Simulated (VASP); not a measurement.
Si:

```xyz
4
Lattice="-3.3254 3.3254 1.9224 3.3254 -3.3254 1.9224 3.3254 3.3254 -1.9224" Properties=species:S:1:pos:R:3 pbc="T T T"
Si    1.1892    1.1892    0.0000
Si    2.1363    2.1363    1.9224
Si    2.1363   -2.1363    1.9224
Si   -2.1363    2.1363    1.9224
```

| Property | Result |
| --- | --- |
| Program | VASP 6.6.1 |
| Task | relaxation of cell and atoms |
| Functional | LDA |
| Potentials or basis | VASP PAW LDA potentials, release 64 (Si) |
| Cutoff | 500 eV |
| k mesh | 8 × 8 × 8 |
| Occupations | gaussian, width 0.01 eV |
| Spin | no spin polarisation |

At the start: pressure -1.8 GPa; volume 21.26 Å³/atom.

Task: How do energy, volume and symmetry change on relaxing?

Result: Over 9 steps the energy falls by 2.6 meV/atom and the volume is 20.82 Å³/atom (-2.1 %); space group I4/mmm (No. 139, to 0.1 Å) before and after.

Step by step:
```
step  energy change (eV)  largest force (eV/Å)  pressure (GPa)  volume (Å³)
   1              0.0000                0.0211           -1.81        85.04
   2             -0.0057                0.0433            1.28        82.11
   3             -0.0103                0.0170            0.00        83.26
   4             -0.0103                0.0179            0.03        83.23
   5             -0.0103                0.0083            0.04        83.22
   6             -0.0103                0.0023            0.04        83.22
   7             -0.0103                0.0005           -0.02        83.27
   8             -0.0103                0.0008           -0.01        83.26
   9             -0.0103                0.0008           -0.01        83.26
```

Final structure:
```cif
data_structure
_symmetry_space_group_name_H-M 'P 1'
_symmetry_Int_Tables_number 1
_cell_length_a 5.0459
_cell_length_b 5.0459
_cell_length_c 5.0459
_cell_angle_alpha 98.219
_cell_angle_beta 98.219
_cell_angle_gamma 135.568
_cell_volume 83.26
loop_
_atom_site_label
_atom_site_type_symbol
_atom_site_fract_x
_atom_site_fract_y
_atom_site_fract_z
_atom_site_occupancy
Si1 Si 0.17880 0.17880 0.35759 1
Si2 Si 0.82120 0.82120 0.64241 1
Si3 Si 0.17880 0.82120 0.00000 1
Si4 Si 0.82120 0.17880 0.00000 1
```

The LDA cell relaxation behind this (4 atoms in its input) took 3.9 min of wall time on one MPI rank of Intel Xeon 8259CL. The command was `mpirun -np 1 vasp_std > vasp.out`. The host was shared with other jobs, which can slow a run.
